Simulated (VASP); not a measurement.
Set up this calculation in VASP 6.6.1, as the native input.

```yaml
Task: relaxation of cell and atoms
Functional: PBE
Potentials_or_basis: VASP PAW PBE potentials, release 64 (Rb_sv, Tl_d, N_h)
Cutoff: 1330 eV
k_mesh: 4 × 4 × 1
Occupations: gaussian, width 0.15 eV
Spin: no spin polarisation
Dipole_correction: no
Further_INCAR_settings: ALGO = Normal; EDIFF = 1e-07; IBRION = 2; EDIFFG = -0.08; NSW = 36; ISIF = 3
```

The structure of RbTl2N lies in POSCAR:

```
RbTl2N
1.0
    3.8590862200      0.0000000000      0.0000000000
   -1.9295431100      3.3420667000      0.0000000000
    0.0000000000      0.0000000000     15.0573319400
Rb Tl N
2 4 2
Direct
    0.6666666700      0.3333333300      0.7500000000
    0.3333333300      0.6666666700      0.2500000000
    0.6666666700      0.3333333300      0.0855902300
    0.3333333300      0.6666666700      0.9144097700
    0.3333333300      0.6666666700      0.5855902300
    0.6666666700      0.3333333300      0.4144097700
    0.0000000000      0.0000000000      0.5000000000
    0.0000000000      0.0000000000      0.0000000000
```

The cell was generated, and may not be a known phase.

The input as run:

INCAR

```
SYSTEM = RbTl2N
  PREC = Accurate
  ENCUT = 1330
  EDIFF = 1E-7
  ISMEAR = 0
  SIGMA = 0.15
  LREAL = .False.
  LASPH = .True.
  NELM = 120
  ALGO = Normal
  ISIF = 3
  LWAVE = .False.
  LCHARG = .False.
  GGA = PE
  IBRION = 2
  NSW = 36
  EDIFFG = -0.08
  GGA_COMPAT = .False.
  NELMIN = 4
```

KPOINTS

```
Automatic mesh
0
Gamma
  4 4 1
  0 0 0
```

Potentials or basis: VASP PAW PBE potentials, release 64 (Rb_sv, Tl_d, N_h).

Launch:

```bash
$ cat potpaw_PBE.64/Rb_sv/POTCAR potpaw_PBE.64/Tl_d/POTCAR potpaw_PBE.64/N_h/POTCAR > POTCAR
$ mpirun -np 1 vasp_std > vasp.out
```

It gave:

- Relaxed volume: 27.94 Å³/atom
- Relaxed cell: a = 3.865 Å, b = 3.865 Å, c = 17.276 Å, α = 90.00°, β = 90.00°, γ = 120.00°
- Space group after relaxing (to 0.1 Å): P6_3/mmc (No. 194)
- Energy gained by relaxing: 93.9 meV/atom
- Ionic steps: 8
- Pressure after relaxing: -0.4 GPa
- Largest force after relaxing: 0.045 eV/Å
- Band gap on the k mesh: 0.06 eV (least direct gap 0.35 eV)

Caveat: the k points lie up to 0.47 Å⁻¹ apart in the final cell; the volume moved by over 15 % at a fixed basis, so the end points are rough; the smearing spreads over this small gap; spin-orbit coupling is left out, which moves the levels of the heavy elements; the relaxation stopped at a loose force limit of 0.08 eV/Å, so its end isn't a converged minimum.

Wall time 20 min on 1 thread of Intel(R) Xeon(R) Platinum 8559C (Emerald Rapids), on a shared host, peak memory 0.97 GiB.
